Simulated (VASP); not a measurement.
Write the native input for VASP 6.6.1 that does the following.

```yaml
Task: single point
Functional: r2SCAN
Potentials_or_basis: VASP PAW PBE potentials, release 64 (Al, Pt)
Cutoff: 550 eV
k_mesh: 10 × 10 × 10
Occupations: gaussian, width 0.1 eV
Spin: no spin polarisation
Dipole_correction: no
Further_INCAR_settings: ALGO = Normal; EDIFF = 1e-06; NBANDS = 15
```

Crystal: Al2Pt.

```
Al Pt
1.0
     0.00000    2.97311    2.97311
     2.97311    0.00000    2.97311
     2.97311    2.97311    0.00000
Al Pt
2 1
Cartesian
  1.4866 1.4866 1.4866
  4.4597 4.4597 4.4597
  0.0000 0.0000 0.0000
```

These files were run (other wordings do the same):

POSCAR

```
Al2Pt
1.0
    0.0000000000      2.9731109863      2.9731109863
    2.9731109863      0.0000000000      2.9731109863
    2.9731109863      2.9731109863      0.0000000000
Al Pt
2 1
Direct
    0.2500000000      0.2500000000      0.2500000000
    0.7500000000      0.7500000000      0.7500000000
    0.0000000000      0.0000000000      0.0000000000
```

INCAR.step1

```
SYSTEM = Al2Pt
PREC = Accurate ; ENCUT = 550
ISMEAR = 0 ; SIGMA = 0.1
LREAL = .False. ; LASPH = .True.
NELM = 120 ; NBANDS = 15
GGA = PE ; ALGO = Normal
EDIFF = 1E-5 ; LWAVE = .True.
LCHARG = .False. ; GGA_COMPAT = .False.
```

INCAR.step2

```
SYSTEM = Al2Pt
PREC = Accurate ; ENCUT = 550
EDIFF = 1E-6 ; ISMEAR = 0
SIGMA = 0.1 ; LREAL = .False.
LASPH = .True. ; NELM = 120
ALGO = Normal ; ISIF = 2
LWAVE = .False. ; LCHARG = .False.
METAGGA = R2SCAN ; LMIXTAU = .True.
NBANDS = 15 ; ISTART = 1
GGA_COMPAT = .False.
```

KPOINTS

```
regular mesh
0
Gamma
  10 10 10
  0 0 0
```

Potentials or basis: VASP PAW PBE potentials, release 64 (Al, Pt).

Command:

```sh
$ cat potpaw_PBE.64/Al/POTCAR potpaw_PBE.64/Pt/POTCAR > POTCAR
$ cp INCAR.step1 INCAR
$ mpirun -np 1 vasp_std > vasp.out
$ cp INCAR.step2 INCAR
$ mpirun -np 1 vasp_std > vasp.out
```

It gave:

```yaml
Pressure: -3.1 GPa
Band_gap_on_the_k_mesh: zero (bands 8 and 9 overlap by 5.63 eV)
```

Caveat: the cell stands under tension; the PAW data sets were made with another functional, which shifts forces and pressure a little; spin-orbit coupling is left out, which moves the levels of the heavy elements.

It took 81 s on 1 thread of Intel Xeon 8259CL, on a shared host, peak memory 0.21 GiB.
